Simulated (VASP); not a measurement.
# Cr (Im-3m) in VASP: notebook, part 2 of 2

VASP 6.6.1. The steps go on from the part before.

## 3. Single point, LDA, collinear spin, antiferromagnetic start

INCAR reads:

```
PREC = Accurate ; ENCUT = 500
EDIFF = 1E-6 ; ISMEAR = -1
SIGMA = 0.05 ; LREAL = F
LASPH = T ; NELM = 200
ALGO = Normal ; ISIF = 2
LWAVE = F ; LCHARG = F
ISPIN = 2 ; MAGMOM = 1.5 -1.5
LORBIT = 11 ; LMAXMIX = 4
GGA = CA ; NBANDS = 23
GGA_COMPAT = F
```

KPOINTS reads:

```
regular mesh
0
Gamma
  11 11 11
```

POSCAR reads:

```
Cr
1.0
    2.7886339373      0.0000000000      0.0000000000
    0.0000000000      2.7886339373      0.0000000000
    0.0000000000      0.0000000000      2.7886339373
Cr
2
Direct
    0.0000000000      0.0000000000      0.0000000000
    0.5000000000      0.5000000000      0.5000000000
```

Potentials or basis: VASP PAW LDA potentials, release 64 (Cr_pv).

Run with:

```
> cat potpaw_LDA.64/Cr_pv/POTCAR > POTCAR
> mpirun -np 1 vasp_std > vasp.out
```

OUTCAR:

```text
PREC = Accurate
   ENCUT = 500
   EDIFF = 1E-6
   ISMEAR = -1
   LREAL = F
   LASPH = T
   NELM = 200
   ISIF = 2
   ISPIN = 2
   LORBIT = 11
   GGA = CA

 ion  position               nearest neighbor table
   1  0.000  0.000  0.000-   2 2.42   2 2.42   2 2.42   2 2.42   2 2.42   2 2.42   2 2.42   2 2.42

   2  0.500  0.500  0.500-   1 2.42   1 2.42   1 2.42   1 2.42   1 2.42   1 2.42   1 2.42   1 2.42

  LATTYP: Found a simple cubic cell.
 ALAT       =     2.7886339373

  Lattice vectors:

 A1 = (   2.7886339373,   0.0000000000,   0.0000000000)
 A2 = (   0.0000000000,   2.7886339373,   0.0000000000)
 A3 = (   0.0000000000,   0.0000000000,   2.7886339373)

Analysis of symmetry for initial positions (statically):
=====================================================================
 Subroutine PRICEL returns following result:

  LATTYP: Found a body centered cubic cell.
 ALAT       =     2.7886339373
[... 12 lines left out ...]
 Subroutine GETGRP returns: Found 48 space group operations
 (whereof 48 operations were pure point group operations)
 out of a pool of 48 trial point group operations.

The static configuration has the point symmetry O_h .

Analysis of symmetry for dynamics (positions and initial velocities):
=====================================================================
 Subroutine PRICEL returns following result:

  LATTYP: Found a body centered cubic cell.
 ALAT       =     2.7886339373
[... 12 lines left out ...]
 Subroutine GETGRP returns: Found 48 space group operations
 (whereof 48 operations were pure point group operations)
 out of a pool of 48 trial point group operations.

The dynamic configuration has the point symmetry O_h .

Analysis of structural, dynamic, and magnetic symmetry:
=====================================================================
 Subroutine PRICEL returns following result:

  LATTYP: Found a body centered cubic cell.
 ALAT       =     2.7886339373
[... 12 lines left out ...]
 Subroutine GETGRP returns: Found 48 space group operations
 (whereof 48 operations were pure point group operations)
 out of a pool of 48 trial point group operations.

The overall configuration has the point symmetry O_h .

 Subroutine INISYM returns: Found 48 space group operations
 (whereof 48 operations are pure point group operations),
 and found     2 'primitive' translations

----------------------------------------------------------------------------------------

                                     Primitive cell

  volume of cell :      10.8429

  direct lattice vectors                    reciprocal lattice vectors
     1.394316969  1.394316969 -1.394316969     0.358598519  0.358598519  0.000000000
    -1.394316969  1.394316969  1.394316969    -0.000000000  0.358598519  0.358598519
     1.394316969 -1.394316969  1.394316969     0.358598519  0.000000000  0.358598519

  length of vectors
     2.415027832  2.415027832  2.415027832     0.507134889  0.507134889  0.507134889

  position of ions in fractional coordinates (direct lattice)
     0.000000000  0.000000000  0.000000000

  ion indices of the primitive-cell ions
   primitive index   ion index
                 1           1
[... 61 lines left out ...]
   NGXF,Y,Z  is equivalent  to a cutoff of  23.85, 23.85, 23.85 a.u.
 SYSTEM =  unknown system
   PREC   = accura    normal or accurate (medium, high low for compatibility)
   ISTART =      0    job   : 0-new  1-cont  2-samecut
   ICHARG =      2    charge: 1-file 2-atom 10-const
   ISPIN  =      2    spin polarized calculation?
   LNONCOLLINEAR =      F non collinear calculations
   LSORBIT =      F    spin-orbit coupling
   LASPH  =      T    aspherical Exc in radial PAW
   ENCUT  =  500.0 eV  36.75 Ry    6.06 a.u.   5.08  5.08  5.08*2*pi/ulx,y,z
   NELM   =    200;   NELMIN=  2; NELMDL= -5     # of ELM steps
   EDIFF  = 0.1E-05   stopping-criterion for ELM
   LREAL  =      F    real-space projection
   EDIFFG = 0.1E-04   stopping-criterion for IOM
   NSW    =      0    number of steps for IOM
   IBRION =     -1    ionic relax: 0-MD 1-quasi-New 2-CG
   NFREE  =      0    steps in history (QN), initial steepest desc. (CG)
   ISIF   =      2    stress and relaxation
   ISYM   =      2    0-nonsym 1-usesym 2-fastsym
   POTIM  = 0.5000    time-step for ionic-motion
   TEBEG  =    0.0;   TEEND  =   0.0 temperature during run
   PSTRESS=    0.0 pullay stress
   NELECT =      24.0000    total number of electrons
   NUPDOWN=      -1.0000    fix difference up-down
   EMIN   =  10.00;   EMAX   =-10.00  energy-range for DOS
   EFERMI =   0.00;   METHOD = LEGACY
   ISMEAR =    -1;   SIGMA  =   0.05  broadening in eV -4-tet -1-fermi 0-gaus
   EFERMI_NEDOS =   21; number of points for ismear=-14 and -15
   IALGO  =     38    algorithm
   IMIX   =      4    mixing-type and parameters
     AMIX     =   0.40;   BMIX     =  1.00
     AMIX_MAG =   1.60;   BMIX_MAG =  1.00
  volume/ion in A,a.u.               =      10.84        73.17
  Fermi-wavevector in a.u.,A,eV,Ry     =   1.693377  3.200019 39.015070  2.867527
  Thomas-Fermi vector in A             =   2.774794
   LORBIT       =     11    0 simple, 1 ext, 2 COOP (PROOUT), +10 PAW based schemes
   GGA     = CA    functional components
   LHFCALC =     F    Hartree Fock is set to
   AEXX    =    0.0000 exact exchange contribution
   IVDW    =     0    specifies the selected vdW correction
   LEPSILON=     F    determine dielectric tensor
   LRPA    =     F    only Hartree local field effects (RPA)
 spin polarized calculation
  energy-cutoff  :      500.00
  volume of cell :       21.69
 maximum number of plane-waves:       561
   NGX = 11   NGY = 11   NGZ = 11

 number of electron      24.0000042 magnetization       0.0000000

 number of electron      24.0000042 magnetization      -0.0000000

 Free energy of the ion-electron system (eV)
  ---------------------------------------------------
  ext. energy  EPLUGINS =         0.00000000
  ---------------------------------------------------
  free energy    TOTEN  =       -21.26499681 eV

  energy without entropy =      -21.25338383  energy(sigma->0) =      -21.25919032

 E-fermi :  11.7071     XC(G=0): -14.3770

 val. band max:       11.6989274825   @ k =   0.1818   0.1818   0.0909
 cond. band min:      11.7123638337   @ k =   0.2727   0.0000   0.0000
 fundamental gap:      0.0134363512
 Fermi energy:        11.7071238466

 spin component 1

 k-point     1 :       0.0000    0.0000    0.0000
  band No.  band energies     occupation
      1     -31.3013      1.00000
      2     -31.3013      1.00000
      3     -31.3013      1.00000
      4     -30.5195      1.00000
      5     -30.5195      1.00000
      6     -30.5195      1.00000
[... 613 lines left out ...]
     22      25.4118      0.00000
     23      31.3830      0.00000

 [... further k-points ...]

 spin component 2

 k-point     1 :       0.0000    0.0000    0.0000
  band No.  band energies     occupation
      1     -31.3013      1.00000
      2     -31.3013      1.00000
      3     -31.3013      1.00000
      4     -30.5195      1.00000
      5     -30.5195      1.00000
      6     -30.5195      1.00000
[... 613 lines left out ...]
     22      25.4118      0.00000
     23      31.3847      0.00000

 [... further k-points ...]

------------------------ aborting loop because EDIFF is reached ----------------------------------------

  FORCE on cell =-STRESS in cart. coord.  units (eV):
  Direction    XX          YY          ZZ          XY          YZ          ZX
  --------------------------------------------------------------------------------------
  -------------------------------------------------------------------------------------
  Total       -0.0122154     -0.0122154     -0.0122154      0.0000000     -0.0000000     -0.0000000
  in kB       -0.9024901     -0.9024901     -0.9024901      0.0000000     -0.0000000     -0.0000000
  external PRESSURE =      -0.9024901 kB  Pullay stress =       0.0000000 kB

 VOLUME and BASIS-vectors are now :
 -----------------------------------------------------------------------------
  energy-cutoff  :      500.00
  volume of cell :       21.69
      direct lattice vectors                 reciprocal lattice vectors
     2.788633937  0.000000000  0.000000000     0.358598519  0.000000000  0.000000000
     0.000000000  2.788633937  0.000000000     0.000000000  0.358598519  0.000000000
     0.000000000  0.000000000  2.788633937     0.000000000  0.000000000  0.358598519

 POSITION                                       TOTAL-FORCE (eV/Angst)
 -----------------------------------------------------------------------------------
      0.00000      0.00000      0.00000        -0.000000     -0.000000     -0.000000
      1.39432      1.39432      1.39432         0.000000      0.000000      0.000000
 -----------------------------------------------------------------------------------
    total drift:                               -0.000000      0.000000      0.000000

  FREE ENERGIE OF THE ION-ELECTRON SYSTEM (eV)
  ---------------------------------------------------
  free  energy   TOTEN  =       -21.2649968130 eV

  energy  without entropy=      -21.2533838342  energy(sigma->0) =      -21.25919032

 total charge

# of ion       s       p       d       tot
------------------------------------------
    1        0.449   6.441   4.314  11.204
    2        0.449   6.441   4.314  11.204
--------------------------------------------------
tot          0.898  12.883   8.628  22.409

 magnetization (x)

# of ion       s       p       d       tot
------------------------------------------
    1        0.000   0.000   0.000   0.000
    2       -0.000  -0.000  -0.000  -0.000
--------------------------------------------------
tot          0.000   0.000   0.000   0.000
```

OSZICAR:

```text
N       E                     dE             d eps       ncg     rms          rms(c)
DAV:   1     0.236686008495E+03    0.23669E+03   -0.12659E+04  5176   0.126E+03
DAV:   2    -0.161157231571E+02   -0.25280E+03   -0.24280E+03  5243   0.376E+02
DAV:   3    -0.241868372301E+02   -0.80711E+01   -0.80060E+01  6468   0.796E+01
DAV:   4    -0.242533990800E+02   -0.66562E-01   -0.66469E-01  5393   0.735E+00
DAV:   5    -0.242542539110E+02   -0.85483E-03   -0.85483E-03  5957   0.780E-01    0.178E+01
DAV:   6    -0.212991359366E+02    0.29551E+01   -0.84834E+00  5516   0.360E+01    0.375E+00
DAV:   7    -0.212794902965E+02    0.19646E-01   -0.22504E-01  5558   0.390E+00    0.254E+00
DAV:   8    -0.212706229224E+02    0.88674E-02   -0.13194E-02  6181   0.145E+00    0.962E-01
DAV:   9    -0.212614920961E+02    0.91308E-02   -0.52533E-02  6155   0.177E+00    0.276E-01
DAV:  10    -0.212630840384E+02   -0.15919E-02   -0.85669E-03  5867   0.507E-01    0.233E-01
DAV:  11    -0.212645765386E+02   -0.14925E-02   -0.22880E-02  6923   0.105E+00    0.125E-01
DAV:  12    -0.212649503937E+02   -0.37386E-03   -0.16359E-02  6317   0.938E-01    0.310E-02
DAV:  13    -0.212649858871E+02   -0.35493E-04   -0.37183E-04  5425   0.188E-01    0.231E-02
DAV:  14    -0.212649932681E+02   -0.73811E-05   -0.30857E-05  5775   0.426E-02    0.177E-02
DAV:  15    -0.212649964923E+02   -0.32241E-05   -0.64412E-05  5740   0.627E-02    0.831E-03
DAV:  16    -0.212649968130E+02   -0.32074E-06   -0.10062E-06  2919   0.100E-02
   1 F= -.21264997E+02 E0= -.21259190E+02  d E =-.116130E-01  mag=    -0.0000
```

stdout:

```text
POSCAR found type information on POSCAR Cr
 POSCAR found :  1 types and       2 ions
 scaLAPACK will be used
 LDA part: xc-table for (Slater(with rela. corr.)+CA(PZ))
 , standard interpolation
 POSCAR, INCAR and KPOINTS ok, starting setup
 FFT: planning ... GRIDC
 FFT: planning ... GRID_SOFT
 FFT: planning ... GRID
 WAVECAR not read
 entering main loop
```

Wall time 66 s (1 thread of Intel Xeon 8259CL, shared host); peak memory 0.15 GiB.

Results:

```
Free energy                                           : -21.2650 eV
Pressure                                              : -0.1 GPa
Band gap on the k mesh                                : zero (filled and empty bands overlap)
Net moment                                            : 0.00 μB per cell
Valence electrons inside the program's atomic spheres : Cr 11.20
```

Caveat: an empty level that is flat over the whole mesh can mark a ghost state of the potentials, or a narrow d or f band; the moments typed at the start vanished in this run.
